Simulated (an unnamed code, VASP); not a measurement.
## Cd4Se: VASP beside the unnamed code

```xyz
5
Lattice="5.4672 0.0000 0.0000 -2.7336 4.7347 0.0000 0.0000 0.0000 4.6616" Properties=species:S:1:pos:R:3 pbc="T T T"
Cd    2.8065    0.0000    2.3308
Cd   -1.4032    2.4305    2.3308
Cd    1.3304    2.3042    2.3308
Cd    0.0000    0.0000    0.0000
Se    0.0000    0.0000    2.3308
```

Alike in both runs: task relaxation of cell and atoms; functional PBE; k mesh 4 × 4 × 4; occupations gaussian, width 0.2 eV; no spin polarisation.

|  | VASP | unnamed code |
| --- | --- | --- |
| version | VASP 6.6.1 | unnamed code |
| potentials or method | VASP PAW PBE potentials, release 64 (Cd, Se), cutoff 500 eV | scalar-relativistic, plane waves, PAW |
| valence electrons in the cell | 54 | 96 |

The unnamed code gave:

```
gap on the k mesh at the Fermi level, each at its own relaxed structure (eV) : none
relaxed volume (Å³/atom)                                                     : 36.06
relaxed cell length with the largest relative difference (Å)                 : 5.924
```

Estimate VASP's values.

gap on the k mesh at the Fermi level, each at its own relaxed structure (eV): none; relaxed volume (Å³/atom): 35.97; relaxed cell length with the largest relative difference (Å): 5.914.

A gap of «none» marks a metal or a gap that the smearing closes. VASP's potentials hold 54 valence electrons a cell and the unnamed code's 96, so a difference there can come from the potentials and not from the codes.

Noted on VASP's run: the volume moved by over 15 %.

Time and hardware:

- unnamed code: 95 s of wall time on 1 thread of an Arm Neoverse V1, started by `dft run input.yaml --threads 1 --pin off --max-ram 2560MiB --backend cpu --events-out ev --progress --plain --runs-dir out`.

Each run was timed once on a shared host, so it is rough. The unnamed code's time covers its whole relaxation, of 9 steps. The unnamed code was a development build.
